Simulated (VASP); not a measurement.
## Tb2GeO: relaxation of cell and atoms with PBE

The system is Tb2GeO.

```
Tb Ge O
1.0
     3.67071    0.00000    0.00000
    -1.83535    3.17893    0.00000
     0.00000    0.00000    7.09957
Tb Ge O
2 1 1
Direct
  0.66667 0.33333 0.68330
  0.33333 0.66667 0.31670
  0.00000 0.00000 0.00000
  0.00000 0.00000 0.50000
```

The cell was built from a structure type or drawn by symmetry, and may not be a known phase.

```
Program                : VASP 6.6.1
Task                   : relaxation of cell and atoms
Functional             : PBE
Potentials or basis    : VASP PAW PBE potentials, release 64 (Tb_3, Ge_d, O), 4f in core
Cutoff                 : 600 eV
k mesh                 : 4 × 4 × 2
Occupations            : gaussian, width 0.15 eV
Spin                   : no spin polarisation
Dipole correction      : no
Mended                 : yes
Further INCAR settings : ALGO = Normal; EDIFF = 1e-07; IBRION = 2; EDIFFG = -0.08; NSW = 36; ISIF = 3
```

* Relaxed volume: 19.23 Å³/atom
* Relaxed cell: a = 3.504 Å, b = 3.504 Å, c = 7.232 Å, α = 90.00°, β = 90.00°, γ = 120.00°
* Space group after relaxing (to 0.1 Å): P-3m1 (No. 164)
* Energy gained by relaxing: 52.8 meV/atom
* Ionic steps: 6
* Pressure after relaxing: 0.0 GPa
* Largest force after relaxing: 0.025 eV/Å
* Band gap on the k mesh: zero (bands 19 and 20 overlap by 1.28 eV)

Forces on the atoms (eV/Å):
```
Tb   0.000  0.000  0.025
Tb   0.000  0.000 -0.025
Ge   0.000  0.000  0.000
O    0.000  0.000  0.000
```

Stress tensor (GPa, compression positive):
```
 0.07  0.00  0.00
 0.00  0.07  0.00
 0.00  0.00 -0.13
```

Step by step:
```tsv
step	energy change (eV)	largest force (eV/Å)	pressure (GPa)	volume (Å³)
1	0.0000	0.5298	-4.92	82.84
2	-0.1774	0.5032	2.54	75.39
3	-0.1802	0.5028	1.62	76.13
4	-0.2098	0.1138	-0.13	77.08
5	-0.2099	0.1072	-0.18	77.10
6	-0.2112	0.0250	0.00	76.91
```

Final structure:
```yaml
crystal:
  lattice:
    - [3.50436, 0.00000, 0.00000]
    - [-1.75218, 3.03486, 0.00000]
    - [0.00000, 0.00000, 7.23153]
  atoms:
    - { symbol: Tb, position: [0.66667, 0.33333, 0.69144] }
    - { symbol: Tb, position: [0.33333, 0.66667, 0.30856] }
    - { symbol: Ge, position: [0.00000, 0.00000, 0.00000] }
    - { symbol: O, position: [0.00000, 0.00000, 0.50000] }
```

Levels at points of the mesh, in eV from the Fermi level:
```
           k point  band 17  band 18  band 19  band 20  band 21  band 22
(0.00, 0.00, 0.00)    -2.02    -0.83     1.23     1.51     1.51     1.72
(0.50, 0.00, 0.00)    -3.34    -1.37    -1.26     1.02     1.25     1.59
(0.00, 0.00, 0.50)    -3.61     0.45     0.96     0.96     1.26     2.49
(0.50, 0.00, 0.50)    -3.55    -2.34    -0.07     0.54     0.97     2.85
```

It took 76 s on 1 thread of AMD EPYC 9R45 96-Core Processor (Zen 5), on a shared host, peak memory 0.21 GiB.

Caveat: the k points lie up to 0.52 Å⁻¹ apart in the final cell, too coarse for converged energies and pressures of a metal; spin-orbit coupling is left out, which moves the levels of the heavy elements; the 4f electrons are frozen in the core, so they carry no moment and show no levels; the run has no spin polarisation. Spin polarisation is off, so any magnetic state and its effect on volume and gap are missing.
